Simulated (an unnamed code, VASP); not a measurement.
One calculation of ZrO2, two programs

File INCAR:

```
SYSTEM = ZrO2
PREC     = Accurate       ! precision mode
ENCUT    = 600            ! plane-wave cutoff, eV
EDIFF    = 1E-6           ! SCF threshold, eV
ISMEAR   = -1             ! smearing method
SIGMA    = 0.05           ! smearing width, eV
LREAL    = .False.        ! projectors in reciprocal space
LASPH    = .True.         ! aspherical terms in the spheres
NELM     = 120            ! most SCF steps
ALGO     = Normal         ! electronic algorithm
ISIF     = 2              ! what is computed and relaxed
LWAVE    = .False.        ! write WAVECAR
LCHARG   = .False.        ! write CHGCAR
GGA      = PS             ! functional
NBANDS   = 33             ! bands
GGA_COMPAT= .False.
```

KPOINTS

```
regular mesh
0
Gamma
  9 9 9
  0 0 0
```

The input POSCAR:

```
ZrO2
1.0
   -2.0076021864      2.0076021864      5.3458867283
    2.0076021864     -2.0076021864      5.3458867283
    2.0076021864      2.0076021864     -5.3458867283
Zr O
2 4
Direct
    0.7500000000      0.2500000000      0.5000000000
    0.0000000000      0.0000000000      0.0000000000
    0.5483924700      0.0483924700      0.5000000000
    0.9516075300      0.4516075300      0.5000000000
    0.2016075300      0.2016075300      0.0000000000
    0.7983924700      0.7983924700      0.0000000000
```

Contents of input.yaml:

```yaml
crystal:
  lattice:
    - [-2.0076021864, 2.0076021864, 5.3458867283]
    - [2.0076021864, -2.0076021864, 5.3458867283]
    - [2.0076021864, 2.0076021864, -5.3458867283]
  atoms:
    - { symbol: Zr, position: [0.75, 0.25, 0.5] }
    - { symbol: Zr, position: [0.0, 0.0, 0.0] }
    - { symbol: O, position: [0.54839247, 0.04839247, 0.5] }
    - { symbol: O, position: [0.95160753, 0.45160753, 0.5] }
    - { symbol: O, position: [0.20160753, 0.20160753, 0.0] }
    - { symbol: O, position: [0.79839247, 0.79839247, 0.0] }
kpoints:
  mp_grid: { grid: [9, 9, 9] }
scf:
  occupations: { method: fermi_dirac, width: 0.05 }
hamiltonian:
  xc: pbesol
  pseudopotentials: { kind: all_electron, lapw: { basis_error: 0.002 } }
output:
  forces: true
  stress: true
  eigenvalues: true
```

Alike in both runs: task single point; functional PBEsol; k mesh 9 × 9 × 9; occupations fermi-dirac, width 0.05 eV; no spin polarisation.

```csv
,VASP,unnamed code
version,VASP 6.6.1,unnamed code
potentials or method,"VASP PAW PBE potentials, release 64 (Zr_sv, O), cutoff 600 eV","all-electron LAPW, scalar-relativistic"
```

The unnamed code gave:

```
gap on the k mesh at the Fermi level (eV)                     : 3.87
least direct gap on the mesh (eV)                             : 4.08
pressure (GPa)                                                : -2.4
traceless stress, the component that is largest in VASP (GPa) : -0.25
rms of the force components (eV/Å)                            : 0.037
```

**Question.** Estimate VASP's values.

**Answer.** gap on the k mesh at the Fermi level (eV): 3.87; least direct gap on the mesh (eV): 4.08; pressure (GPa): -2.1; traceless stress, the component that is largest in VASP (GPa): -0.24; rms of the force components (eV/Å): 0.034.

VASP's potentials were made for PBE, not for PBEsol. Atom by atom the forces differ by 0.002 eV/Å (rms over components). The unnamed code ran all-electron here, and VASP with PAW potentials.

Run times:

|  | VASP | unnamed code |
| --- | --- | --- |
| wall time | not given | 25 s |
| run on | 1 core | 4 threads |
| processor | virtual AMD Turin | Arm Neoverse V2 |
| launch command | `mpirun -np 1 vasp_std > vasp.out` | `dft run input.yaml --threads 4 --pin off --max-ram 12288MiB --backend cpu --events-out ev --progress --plain --runs-dir out` |

Each run was timed once on a shared host, so it is rough. A run may also have computed things that aren't shown. The unnamed code was a development build. These times show the scale of the cost.
